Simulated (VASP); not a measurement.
Here is a VASP 6.6.1 calculation.

Contents of INCAR:

```
PREC = Accurate ; ENCUT = 500
EDIFF = 1E-7 ; ISMEAR = 0
SIGMA = 0.02 ; LREAL = F
LASPH = T ; NELM = 120
ALGO = Normal ; ISIF = 8
LWAVE = F ; LCHARG = F
IBRION = 2 ; NSW = 50
EDIFFG = -0.03 ; GGA_COMPAT = F
NELMIN = 4
```

KPOINTS

```
regular mesh
0
Gamma
  17 17 17
```

The input POSCAR:

```
Ta
1.0
    2.8601010000      0.0000000000      0.0000000000
   -0.9533669701      2.6965290932      0.0000000000
   -0.9533669701     -1.3482644833      2.3352627333
Ta
1
Direct
    0.0000000000      0.0000000000      0.0000000000
```

Potentials or basis: VASP PAW LDA potentials, release 64 (Ta_pv).

Run with:

```console
$ cat potpaw_LDA.64/Ta_pv/POTCAR > POTCAR
$ mpirun -np 1 vasp_std > vasp.out
```

Q: What does it give for the space group after relaxing (to 0.1 Å)?

A: Im-3m (No. 229).

Q: Predict the relaxed volume.

A: 17.30 Å³/atom.

Q: What does it give for the band gap on the k mesh?

A: Zero (an odd number of electrons rules out a gap without spin polarisation).

Q: Predict the relaxed cell.

A: a = 2.822 Å, b = 2.822 Å, c = 2.822 Å, α = 109.47°, β = 109.47°, γ = 109.47°.

Step by step:
```
step  energy change (eV)  largest force (eV/Å)  pressure (GPa)  volume (Å³)
   1              0.0000                0.0000           -8.34        18.01
   2              0.1046                0.0000           25.71        15.68
   3             -0.0192                0.0000           -0.51        17.34
   4             -0.0193                0.0000           -0.01        17.30
```

Caveat: spin-orbit coupling is left out, which moves the levels of the heavy elements. Zero-point motion and thermal expansion aren't in these numbers.

Run time: the LDA cell relaxation behind this needed 40 s (wall time) on one MPI rank of Intel Xeon (Emerald Rapids). The host was shared with other jobs.
